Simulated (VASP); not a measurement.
Runs of VASP 6.6.1 on VH2. The structure is that of space group Fm-3m (No. 225), or close to it. The cells are those of the table. 

```csv
cell,gap on the mesh (eV),pressure (GPa)
"a = 2.953, b = 2.953, c = 4.123 Å, 6 atoms",none,0.9
"a = 2.967, b = 2.967, c = 4.039 Å, 6 atoms",none,3.2
"a = 2.937, b = 2.937, c = 4.206 Å, 6 atoms",none,(a)
"a = 2.972, b = 2.972, c = 4.039 Å, 6 atoms",none,2.4
"a = 3.003, b = 3.003, c = 4.114 Å, 6 atoms",none,-4.9
"a = 2.959, b = 2.959, c = 4.081 Å, 6 atoms",none,(b)
"a = 2.945, b = 2.945, c = 4.164 Å, 6 atoms",none,0.1
"a = 2.952, b = 2.952, c = 4.123 Å, 6 atoms",none,1.1
"a = 3.003, b = 3.003, c = 4.096 Å, 6 atoms",none,-4.1
"a = 2.963, b = 2.963, c = 4.081 Å, 6 atoms",none,1.7
"a = 2.936, b = 2.936, c = 4.206 Å, 6 atoms",none,-0.7
"a = 2.974, b = 2.974, c = 4.139 Å, 6 atoms",none,-2.5
```

Alike in all rows: task single point; level PBEsol; potentials or basis VASP PAW PBE potentials, release 64 (V_sv, H); no spin polarisation; k mesh 12 × 12 × 8; cutoff (eV) 520; smearing gaussian 0.1 eV.

Q: Estimate the missing entries.

A: (a) -0.8; (b) 2.1.

Caveats: the PAW data sets were made with another functional, which shifts forces and pressure a little; the stress differs along the axes, from 1 to 8 GPa (at least some runs); the stress differs along the axes, from 0 to 7 GPa (at least some runs); the stress differs along the axes, from -7 to -1 GPa (at least some runs); the stress differs along the axes, from -6 to 0 GPa (at least some runs).

A gap of «none» marks levels without a gap at the run's occupations.

Time and hardware: 12 timed runs behind this (PBEsol single point; inputs of 6 atoms) took 34 to 41 s of wall time each (median 36 s), on one MPI rank of Intel Xeon 6975P-C (Granite Rapids). Launch command: `mpirun -np 1 vasp_std > vasp.out`. The hosts were shared with other jobs.
